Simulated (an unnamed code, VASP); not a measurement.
B3As2N in VASP and in the unnamed code

POSCAR

```
B3As2N
1.0
   -1.5706167180      4.6863938012      2.2044577754
    1.5706167180     -4.6863938012      2.2044577754
    1.5706167180      4.6863938012     -2.2044577754
N B As
1 3 2
Direct
   -0.0128770054     -0.0128770054      0.0000000000
    0.1884470533      0.6884470533      0.5000000000
    0.6482706340      0.7865468745      0.8617237596
    0.9248231149      0.7865468745      0.1382762404
    0.3372650065      0.0006681016      0.3365969049
    0.6640711967      0.0006681016      0.6634030951
```

File INCAR.step1:

```
SYSTEM = B3As2N
ALGO = Normal
EDIFF = 1E-4
ENCUT = 520
GGA = PE
ISMEAR = 0
LASPH = .True.
LCHARG = .False.
LREAL = .False.
LWAVE = .True.
NBANDS = 21
NELM = 100
PREC = Accurate
SIGMA = 0.01
```

File INCAR.step2:

```
SYSTEM = B3As2N
ALGO = Normal
EDIFF = 1E-7
ENCUT = 520
ISIF = 2
ISMEAR = 0
ISTART = 1
LASPH = .True.
LCHARG = .False.
LMIXTAU = .True.
LREAL = .False.
LWAVE = .False.
METAGGA = R2SCAN
NBANDS = 21
NELM = 100
PREC = Accurate
SIGMA = 0.01
```

The input KPOINTS:

```
k-points
0
Gamma
  10 10 10
  0 0 0
```

Input for the unnamed code:

```yaml
crystal:
  lattice:
    - [-1.570616718, 4.6863938012, 2.2044577754]
    - [1.570616718, -4.6863938012, 2.2044577754]
    - [1.570616718, 4.6863938012, -2.2044577754]
  atoms:
    - { symbol: "N", position: [-0.0128770054, -0.0128770054, 0.0] }
    - { symbol: B, position: [0.1884470533, 0.6884470533, 0.5] }
    - { symbol: As, position: [0.3372650065, 0.0006681016, 0.3365969049] }
    - { symbol: B, position: [0.648270634, 0.7865468745, 0.8617237596] }
    - { symbol: As, position: [0.6640711967, 0.0006681016, 0.6634030951] }
    - { symbol: B, position: [0.9248231149, 0.7865468745, 0.1382762404] }
kpoints:
  mp_grid: { grid: [10, 10, 10] }
  band_path:
    path:
      - [0.0, 0.0, 0.0]
      - [0.5, -0.5, 0.5]
      - [0.2780803735, -0.2780803735, 0.7219196265]
      - [-0.2780803735, 0.2780803735, 0.2780803735]
      - [0.3053179425, 0.3053179425, -0.3053179425]
      - [0.6946820575, -0.3053179425, 0.3053179425]
      - [0.0, 0.5, 0.0]
      - [0.25, 0.25, 0.25]
      - [0.5, 0.0, 0.0]
      - [0.359375, 0.359375, -0.359375]
    npoints: 1
hamiltonian:
  xc: r2scan
scf:
  occupations: { method: fixed }
  n_extra_bands: 5
output:
  forces: true
  stress: true
  eigenvalues: true
```

Alike in both runs: task single point; functional r2SCAN; k mesh 10 × 10 × 10; no spin polarisation.

|  | VASP | unnamed code |
| --- | --- | --- |
| version | VASP 6.6.1 | unnamed code |
| potentials or method | VASP PAW PBE potentials, release 64 (N, B, As) | plane waves, PAW |
| plane-wave cutoff (eV) | 520 | 500 |
| occupations | gaussian, width 0.01 eV | fixed |
| valence electrons in the cell | 24 | 44 |

The unnamed code gave:

| Quantity | Value |
| --- | --- |
| gap on the k mesh at the Fermi level (eV) | 0.41 |
| pressure (GPa) | 0.0 |
| rms of the force components (eV/Å) | 0.000 |

Question: Which values does VASP return?

Answer: gap on the k mesh at the Fermi level (eV): 0.41; pressure (GPa): 0.5; rms of the force components (eV/Å): 0.016.

VASP's potentials were made for PBE, not for r2SCAN. VASP's potentials hold 24 valence electrons a cell and the unnamed code's 44, so a difference there can come from the potentials and not from the codes.

Cost of the runs:

|  | VASP | unnamed code |
| --- | --- | --- |
| wall time | not given | 30 s |
| run on | 1 core | 4 threads |
| processor | AMD EPYC 7R43 (Zen 3) | Intel Xeon at 2.5 GHz (Skylake/Cascade Lake) |
| launch command | `mpirun -np 1 vasp_std > vasp.out` | `dft run input.yaml --threads 4 --pin off --max-ram 6451MiB --backend cpu --events-out ev --progress --plain --runs-dir out` |

Each run was timed once on a host shared with other jobs, which can slow it. A time includes anything else that the run computed. The unnamed code was a development build. These times show the scale of the cost.
